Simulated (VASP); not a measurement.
Crystal: SnO.

```
Sn O
1.0
     3.81370    0.00000    0.00000
     0.00000    3.81370    0.00000
     0.00000    0.00000    4.88691
Sn O
2 2
Cartesian
  1.9068 0.0000 3.7367
  0.0000 1.9068 1.1503
  0.0000 0.0000 0.0000
  1.9068 1.9068 0.0000
```

* Program: VASP 6.6.1
* Task: relaxation of cell and atoms
* Functional: BLYP
* Dispersion: D4
* Potentials or basis: VASP PAW PBE potentials, release 64 (Sn_d, O)
* Cutoff: 600 eV
* k mesh: 7 × 7 × 6
* Occupations: fermi-dirac, width 0.05 eV
* Spin: no spin polarisation

At the start: pressure 4.1 GPa; volume 17.77 Å³/atom.

Task: Where does the relaxation end?

Result: Over 12 steps the energy falls by 11.3 meV/atom and the volume is 18.19 Å³/atom (+2.4 %); space group P4/nmm (No. 129, to 0.1 Å) before and after.

The path:
```
step  energy change (eV)  largest force (eV/Å)  pressure (GPa)  volume (Å³)
   1              0.0000                0.6891            4.07        71.08
   2             -0.0046                0.6971           -3.25        75.82
   3             -0.0416                0.0600           -0.02        73.44
   4             -0.0416                0.0458            0.07        73.39
   5             -0.0433                0.0053            0.06        73.48
   6             -0.0439                0.0645            0.00        73.57
   7             -0.0442                0.0181           -0.26        73.59
   8             -0.0442                0.0001           -0.34        73.59
   9             -0.0444                0.0034           -0.33        73.51
  10             -0.0448                0.0117           -0.25        73.28
  11             -0.0452                0.0295           -0.13        72.81
  12             -0.0452                0.0011            0.00        72.75
```

Final structure:
```yaml
crystal:
  lattice:
    - [3.87916, 0.00000, 0.00000]
    - [0.00000, 3.87916, 0.00000]
    - [0.00000, 0.00000, 4.83475]
  atoms:
    - { symbol: Sn, position: [0.50000, 0.00000, 0.75920] }
    - { symbol: Sn, position: [0.00000, 0.50000, 0.24080] }
    - { symbol: O, position: [0.00000, 0.00000, 0.00000] }
    - { symbol: O, position: [0.50000, 0.50000, 0.00000] }
```

Caveat: the PAW data sets were made with another functional, which shifts forces and pressure a little.

Run time: the BLYP+D4 cell relaxation behind this (4 atoms in its input) needed 5 min of wall time on one MPI rank of Intel Xeon 6975P-C (Granite Rapids). The command was `mpirun -np 1 vasp_std > vasp.out`. The host was shared with other jobs.
